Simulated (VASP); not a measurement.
Wanted: the native input for a VASP 6.6.1 run.

| Property | Result |
| --- | --- |
| Task | relaxation of the atoms |
| Functional | PBEsol |
| Potentials or basis | VASP PAW PBE potentials, release 64 (Si, Fe) |
| Cutoff | 520 eV |
| k mesh | 2 × 2 × 2 |
| Occupations | gaussian, width 0.02 eV |
| Spin | collinear spin, ferromagnetic start |
| Starting moments | [0.0, 0.0, 0.0, 0.0, 0.0, 0.0, 0.0, 0.0, 0.0, 0.0, 0.0, 0.0, 0.0, 0.0, 0.0, 0.0, 2.5] μB |
| Dipole correction | no |
| Further INCAR settings | LREAL = Auto; ALGO = Normal; EDIFF = 1e-07; IBRION = 2; EDIFFG = -0.03; NSW = 80 |

The structure of FeSi16 (a cell with a defect) lies in POSCAR:

```
FeSi16
1.0
    0.0000000000      5.4300000000      5.4300000000
    5.4300000000      0.0000000000      5.4300000000
    5.4300000000      5.4300000000      0.0000000000
Si Fe
16 1
Direct
    0.0000000000      0.0000000000      0.0000000000
    0.1250000000      0.1250000000      0.1250000000
    0.0000000000      0.0000000000      0.5000000000
    0.1250000000      0.1250000000      0.6250000000
    0.0000000000      0.5000000000      0.0000000000
    0.1250000000      0.6250000000      0.1250000000
    0.0000000000      0.5000000000      0.5000000000
    0.1250000000      0.6250000000      0.6250000000
    0.5000000000      0.0000000000      0.0000000000
    0.6250000000      0.1250000000      0.1250000000
    0.5000000000      0.0000000000      0.5000000000
    0.6250000000      0.1250000000      0.6250000000
    0.5000000000      0.5000000000      0.0000000000
    0.6250000000      0.6250000000      0.1250000000
    0.5000000000      0.5000000000      0.5000000000
    0.6250000000      0.6250000000      0.6250000000
    1.2541006300      0.2466251500      0.2479040200
```

One way to write it, as run:

INCAR

```
SYSTEM = FeSi16
ALGO = Normal ; EDIFF = 1E-7
EDIFFG = -0.03 ; ENCUT = 520
GGA = PS ; IBRION = 2
ISIF = 2 ; ISMEAR = 0
ISPIN = 2 ; KPAR = 2
LASPH = .True. ; LCHARG = .False.
LMAXMIX = 4 ; LORBIT = 11
LREAL = Auto ; LWAVE = .False.
MAGMOM = 0 0 0 0 0 0 0 0 0 0 0 0 0 0 0 0 2.5 ; NELM = 150
NSW = 80 ; PREC = Accurate
SIGMA = 0.02
```

KPOINTS

```
k-points
0
Gamma
  2 2 2
  0 0 0
```

Potentials or basis: VASP PAW PBE potentials, release 64 (Si, Fe).

Command:

```bash
$ cat potpaw_PBE.64/Si/POTCAR potpaw_PBE.64/Fe/POTCAR > POTCAR
$ mpirun -np 4 vasp_std > vasp.out
```

It gave:

The energy gained by relaxing is 1.8 meV/atom. The ionic steps are 12. The pressure after relaxing is -0.3 GPa, the largest force after relaxing is 0.028 eV/Å and the net moment is 1.49 μB per cell. The site moments are Si -0.00, +0.03, +0.01, +0.00 (each value once); Fe +0.94 μB. The valence electrons inside the program's atomic spheres are Si 1.68, 1.69, 1.71 (each value once); Fe 7.37.

Caveat: the k points lie up to 0.50 Å⁻¹ apart; the PAW data sets were made with another functional, which shifts forces and pressure a little.

Run time: 10 min on 4 MPI ranks on Intel(R) Xeon(R) 6975P-C (Granite Rapids), on a shared host, peak memory 0.47 GiB a rank.
